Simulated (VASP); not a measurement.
Here is a VASP 6.6.1 calculation.

Contents of INCAR:

```
SYSTEM = HC
ALGO = Normal
EDIFF = 1E-6
ENCUT = 1000
GGA = RP
GGA_COMPAT = .FALSE.
ISIF = 2
ISMEAR = 0
LASPH = .TRUE.
LCHARG = .FALSE.
LREAL = .FALSE.
LWAVE = .FALSE.
NBANDS = 13
NELM = 120
NELMDL = -8
PREC = Accurate
SIGMA = 0.01
```

File KPOINTS:

```
k-points
0
G
  1 1 1
  0 0 0
```

Contents of POSCAR:

```
HC
1.0
   12.0000000000      0.0000000000      0.0000000000
    0.0000000000     12.5000000000      0.0000000000
    0.0000000000      0.0000000000     13.0000000000
C H
2 2
Direct
    0.5000000000      0.5000000000      0.5463979933
    0.5000000000      0.5000000000      0.4536020067
    0.5000000000      0.5000000000      0.3712640089
    0.5000000000      0.5000000000      0.6287359911
```

Potentials or basis: VASP PAW PBE potentials, release 64 (C_h, H_h).

The run is started by

```console
$ cat potpaw_PBE.64/C_h/POTCAR potpaw_PBE.64/H_h/POTCAR > POTCAR
$ mpirun -np 1 vasp_gam > vasp.out
```

**Question.** What does it give for the gap between the frontier levels?

**Answer.** 6.71 eV.

**Question.** Predict the largest force.

**Answer.** 0.355 eV/Å.

Forces on the atoms (eV/Å):
```
C    0.000  0.000  0.355
C    0.000  0.000 -0.355
H    0.000  0.000  0.000
H    0.000  0.000  0.000
```

Caveat: the PAW data sets were made with another functional, which shifts forces and pressure a little.

Timing: the RPBE single point behind this (4 atoms in its input) took 9.7 min of wall time on one MPI rank of Intel Xeon Platinum 8259CL (Skylake/Cascade Lake). The host was shared with other jobs.
